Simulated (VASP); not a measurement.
# Mg8H (Imm2) in VASP: relaxation of cell and atoms with PBE

Aim: the relaxation of cell and atoms of Mg8H with PBE.

Everything below comes from runs of VASP 6.6.1. Logs are shortened: lines on timing, memory, paths and dates and some standing lists are left out, and cuts for length are marked.

### 1 The cell of the first run

The structure is orthorhombic, space group Imm2 (No. 44). Conventional cell: a = 6.488 Å, b = 7.590 Å, c = 7.646 Å, α = 90.00°, β = 90.00°, γ = 90.00°. Mg (site symmetry m) has 1 H at 2.01 Å within 2.7 Å. Within 2.6 Å of Mg (site symmetry m) lie 1 H at 1.98 Å. Mg (site symmetry m) has 13 Mg at 3.14 to 3.86 Å and 3 H at 3.79 to 4.14 Å within 4.2 Å. Within 4.1 Å of Mg (site symmetry m) lie 13 Mg at 3.13 to 3.96 Å and 3 H at 3.48 to 3.78 Å. Within 2.6 Å of H (site symmetry mm2) lie 4 Mg at 1.98 to 2.01 Å.

### 2 Relaxation of cell and atoms, PBE

The input, INCAR:

```
ALGO = Normal
EDIFF = 1E-6
EDIFFG = -0.025
ENCUT = 600
GGA = PE
IBRION = 2
ISIF = 3
ISMEAR = 0
LASPH = True
LCHARG = False
LREAL = False
LWAVE = False
NELM = 100
NSW = 90
PREC = Accurate
SIGMA = 0.1
```

The input, KPOINTS:

```
k-points
0
Gamma
  6 6 6
```

The input, POSCAR:

```
Mg8H
1.0
   -3.7948219534      3.8229625932      3.2442294898
    3.7948219534     -3.8229625932      3.2442294898
    3.7948219534      3.8229625932     -3.2442294898
Mg H
8 1
Direct
   -0.0105034374      0.0412368712      0.0307334339
    0.0385960388     -0.0050362690      0.5436323078
   -0.0426924497      0.5033933549     -0.0460858045
   -0.0105034374      0.4587631288      0.4482596914
    0.4505208406     -0.0033933549     -0.0460858045
    0.5000384775     -0.0435523828      0.4564860947
    0.5000384775      0.5435523828      0.0435908603
    0.5486685767      0.5050362690      0.5436323078
    0.1508369133      0.2500000000      0.4008369133
```

Potentials or basis: VASP PAW PBE potentials, release 64 (Mg, H).

Started as:

```console
> cat potpaw_PBE.64/Mg/POTCAR potpaw_PBE.64/H/POTCAR > POTCAR
> mpirun -np 1 vasp_std > vasp.out
```

OUTCAR:

```text
EDIFF = 1E-6
   EDIFFG = -0.025
   ENCUT = 600
   GGA = PE
   IBRION = 2
   ISIF = 3
   ISMEAR = 0
   LASPH = True
   LREAL = False
   NELM = 100
   NSW = 90
   PREC = Accurate

 ion  position               nearest neighbor table
   1  0.989  0.041  0.031-   9 2.01   8 3.11   2 3.11   5 3.16   3 3.16   4 3.17   3 3.18   5 3.18
                             7 3.25   7 3.25   2 3.26   8 3.26
   2  0.039  0.995  0.544-   9 1.98   4 3.11   1 3.11   5 3.14   6 3.17   7 3.17   8 3.18   6 3.19
                             7 3.19   1 3.26   4 3.26   8 3.31
   3  0.957  0.503  0.954-   8 3.14   4 3.16   1 3.16   7 3.18   6 3.18   1 3.18   4 3.18   6 3.18
                             7 3.18   5 3.20   5 3.29
   4  0.989  0.459  0.448-   9 2.01   2 3.11   8 3.11   3 3.16   5 3.16   1 3.17   5 3.18   3 3.18
                             6 3.25   6 3.25   8 3.26   2 3.26
   5  0.451  0.997  0.954-   2 3.14   1 3.16   4 3.16   6 3.18   7 3.18   4 3.18   1 3.18   6 3.18
                             7 3.18   3 3.20   3 3.29
   6  0.500  0.956  0.456-   7 3.13   8 3.17   2 3.17   3 3.18   5 3.18   5 3.18   3 3.18   2 3.19
                             8 3.19   4 3.25   4 3.25
   7  0.500  0.544  0.044-   6 3.13   2 3.17   8 3.17   3 3.18   5 3.18   5 3.18   3 3.18   8 3.19
                             2 3.19   1 3.25   1 3.25
   8  0.549  0.505  0.544-   9 1.98   1 3.11   4 3.11   3 3.14   6 3.17   7 3.17   2 3.18   7 3.19
                             6 3.19   4 3.26   1 3.26   2 3.31
   9  0.151  0.250  0.401-   8 1.98   2 1.98   1 2.01   4 2.01

  LATTYP: Found a body centered orthorhombic cell.
 ALAT       =     6.4884589796
 B/A-ratio  =     1.1697144007
 C/A-ratio  =     1.1783884603

  Lattice vectors:

 A1 = (   3.7948219534,  -3.8229625932,   3.2442294898)
 A2 = (  -3.7948219534,  -3.8229625932,  -3.2442294898)
 A3 = (   3.7948219534,   3.8229625932,  -3.2442294898)

Analysis of symmetry for initial positions (statically):
=====================================================================
 Subroutine PRICEL returns:
 Original cell was already a primitive cell.

 Routine SETGRP: Setting up the symmetry group for a
 body centered orthorhombic supercell.

 Subroutine GETGRP returns: Found  4 space group operations
 (whereof  2 operations were pure point group operations)
 out of a pool of  8 trial point group operations.

The static configuration has the point symmetry C_1h.
 The point group associated with its full space group is C_2v.

Analysis of symmetry for dynamics (positions and initial velocities):
=====================================================================
 Subroutine PRICEL returns:
 Original cell was already a primitive cell.

 Routine SETGRP: Setting up the symmetry group for a
 body centered orthorhombic supercell.

[... 144 lines left out ...]
   GGA     = PE    functional components
   LHFCALC =     F    Hartree Fock is set to
   AEXX    =    0.0000 exact exchange contribution
   IVDW    =     0    specifies the selected vdW correction
   LEPSILON=     F    determine dielectric tensor
   LRPA    =     F    only Hartree local field effects (RPA)
 conjugate gradient relaxation of ions
 non-spin polarized calculation
 Gauss-broadening in eV      SIGMA  =   0.10
  energy-cutoff  :      600.00
  volume of cell :      188.26
 maximum number of plane-waves:      6309
   NGX = 25   NGY = 25   NGZ = 25

--------------------------------------- Ionic step        1  -------------------------------------------

 number of electron      17.0000000 magnetization

 Free energy of the ion-electron system (eV)
  ---------------------------------------------------
  ext. energy  EPLUGINS =         0.00000000
  ---------------------------------------------------
  free energy    TOTEN  =       -15.14351724 eV

  energy without entropy =      -15.12812107  energy(sigma->0) =      -15.13581915

------------------------ aborting loop because EDIFF is reached ----------------------------------------

  FORCE on cell =-STRESS in cart. coord.  units (eV):
  Direction    XX          YY          ZZ          XY          YZ          ZX
  --------------------------------------------------------------------------------------
  -------------------------------------------------------------------------------------
  Total       -0.1695493     -0.0781412     -0.2631011      0.0000000      0.0000000      0.0000000
  in kB       -1.4429247     -0.6650096     -2.2390836      0.0000000      0.0000000      0.0000000
  external PRESSURE =      -1.4490059 kB  Pullay stress =       0.0000000 kB
[... 73 lines left out ...]
--------------------------------------- Ionic step        3  -------------------------------------------

 number of electron      17.0000000 magnetization

 Free energy of the ion-electron system (eV)
  ---------------------------------------------------
  ext. energy  EPLUGINS =         0.00000000
  ---------------------------------------------------
  free energy    TOTEN  =       -15.14484239 eV

  energy without entropy =      -15.12976330  energy(sigma->0) =      -15.13730285

 E-fermi :   2.6586     XC(G=0):  -8.5009

 val. band max:        2.6486971096   @ k =  -0.3333   0.3333   0.1667
 cond. band min:       2.6706842451   @ k =  -0.3333   0.1667   0.0000
 fundamental gap:      0.0219871355
 Fermi energy:         2.6586422138

 k-point     1 :       0.0000    0.0000    0.0000
  band No.  band energies     occupation
      1      -4.9477      2.00000
      2      -2.1167      2.00000
      3       0.5900      2.00000
      4       0.8851      2.00000
      5       0.9127      2.00000
      6       1.0593      2.00000
      7       1.3539      2.00000
      8       1.5016      2.00000
      9       1.5734      2.00000
     10       1.8513      2.00000
     11       1.9677      2.00000
     12       2.1991      2.00000
     13       2.2151      2.00000
[... 354 lines left out ...]
  band No.  band energies     occupation
      1      -4.1565      2.00000
      2      -2.4654      2.00000
      3      -1.9619      2.00000
      4      -1.6169      2.00000
      5       0.3643      2.00000
      6       1.6570      2.00000
      7       2.0881      2.00000
      8       2.4887      1.98378
      9       3.0327      0.00000
     10       3.3646      0.00000
     11       3.7533      0.00000
     12       3.8674      0.00000
     13       4.6351      0.00000

 [... further k-points ...]

------------------------ aborting loop because EDIFF is reached ----------------------------------------

  FORCE on cell =-STRESS in cart. coord.  units (eV):
  Direction    XX          YY          ZZ          XY          YZ          ZX
  --------------------------------------------------------------------------------------
  -------------------------------------------------------------------------------------
  Total        0.0539594      0.1320395      0.0791318      0.0000000      0.0000000      0.0000000
  in kB        0.4619618      1.1304287      0.6774698      0.0000000      0.0000000      0.0000000
  external PRESSURE =       0.7566201 kB  Pullay stress =       0.0000000 kB
[... 24 lines left out ...]
  FREE ENERGIE OF THE ION-ELECTRON SYSTEM (eV)
  ---------------------------------------------------
  free  energy   TOTEN  =       -15.1448423932 eV

  energy  without entropy=      -15.1297632990  energy(sigma->0) =      -15.13730285

 reached required accuracy - stopping structural energy minimisation
```

OSZICAR:

```text
N       E                     dE             d eps       ncg     rms          rms(c)
DAV:   1     0.189578119071E+02    0.18958E+02   -0.53051E+03  1196   0.102E+03
DAV:   2    -0.136301162997E+02   -0.32588E+02   -0.30429E+02  1419   0.107E+02
DAV:   3    -0.155941152519E+02   -0.19640E+01   -0.18758E+01  1577   0.237E+01
[... 17 lines left out ...]
   2 F= -.15144415E+02 E0= -.15136790E+02  d E =-.897499E-03
       N       E                     dE             d eps       ncg     rms          rms(c)
DAV:   1    -0.151448387727E+02   -0.42468E-03   -0.62269E-03  1321   0.541E-01    0.227E-02
DAV:   2    -0.151448463714E+02   -0.75987E-05   -0.20952E-04  1491   0.950E-02    0.166E-02
DAV:   3    -0.151448415716E+02    0.47998E-05   -0.14445E-05  1442   0.237E-02    0.505E-03
DAV:   4    -0.151448423932E+02   -0.82158E-06   -0.62440E-06  1291   0.140E-02
   3 F= -.15144842E+02 E0= -.15137303E+02  d E =-.132515E-02
```

Wall time 1.9 min (1 thread of Intel Xeon 6975P-C (Granite Rapids), shared host); peak memory 0.44 GiB.

What came out:

```
Free energy                           : -15.1448 eV
Relaxed volume                        : 20.79 Å³/atom
Relaxed cell                          : a = 6.276 Å, b = 6.276 Å, c = 6.276 Å, α = 105.77°, β = 105.03°, γ = 117.96°
Space group after relaxing (to 0.1 Å) : Imm2 (No. 44)
Energy gained by relaxing             : 0.1 meV/atom
Ionic steps                           : 3
Pressure after relaxing               : 0.1 GPa
Largest force after relaxing          : 0.023 eV/Å
```

Forces in eV/Å, atoms in the order of the input:
```
Mg  -0.019 -0.003  0.000
Mg   0.000 -0.017 -0.007
Mg   0.000 -0.010 -0.005
Mg   0.019 -0.003  0.000
Mg   0.000 -0.010  0.005
Mg  -0.008  0.018  0.000
Mg   0.008  0.018  0.000
Mg   0.000 -0.017  0.007
H    0.000  0.023  0.000
```

The path:
```tsv
step	energy change (eV)	largest force (eV/Å)	pressure (GPa)	volume (Å³)
1	0.0000	0.0454	-0.14	188.26
2	-0.0009	0.0339	-0.04	187.75
3	-0.0013	0.0233	0.08	187.14
```

Final structure:
```cif
data_structure
_symmetry_space_group_name_H-M 'P 1'
_symmetry_Int_Tables_number 1
_cell_length_a 6.2764
_cell_length_b 6.2764
_cell_length_c 6.2764
_cell_angle_alpha 105.769
_cell_angle_beta 105.031
_cell_angle_gamma 117.964
_cell_volume 187.14
loop_
_atom_site_label
_atom_site_type_symbol
_atom_site_fract_x
_atom_site_fract_y
_atom_site_fract_z
_atom_site_occupancy
Mg1 Mg 0.98940 0.04062 0.03002 1
Mg2 Mg 0.03787 0.99461 0.54326 1
Mg3 Mg 0.95702 0.50337 0.95364 1
Mg4 Mg 0.98940 0.45938 0.44878 1
Mg5 Mg 0.45027 0.99663 0.95364 1
Mg6 Mg 0.50048 0.95619 0.45667 1
Mg7 Mg 0.50048 0.54381 0.04430 1
Mg8 Mg 0.54865 0.50539 0.54326 1
H1 H 0.15143 0.25000 0.40143 1
```

Levels at points of the mesh, in eV from the Fermi level:
```csv
k point,band 4,band 5,band 6,band 7,band 8,band 9,band 10,band 11,band 12,band 13
"(0.00, 0.00, 0.00)",-1.77,-1.75,-1.60,-1.30,-1.16,-1.09,-0.81,-0.69,-0.46,-0.44
"(0.50, 0.00, 0.00)",-2.95,-2.78,-2.72,-1.24,-0.51,0.63,1.48,1.70,1.85,1.99
"(0.00, 0.50, 0.00)",-2.98,-2.94,-2.80,-1.09,-0.42,0.76,1.44,1.69,1.94,1.99
"(0.50, 0.50, 0.00)",-2.19,-2.15,-2.13,-1.35,-0.82,-0.51,-0.38,1.47,2.33,2.46
"(0.50, 0.50, 0.50)",-4.25,-3.71,-3.40,-0.71,0.99,1.02,1.18,1.53,1.59,2.61
```

Caveat: the highest band is partly filled, so the run has too few bands.
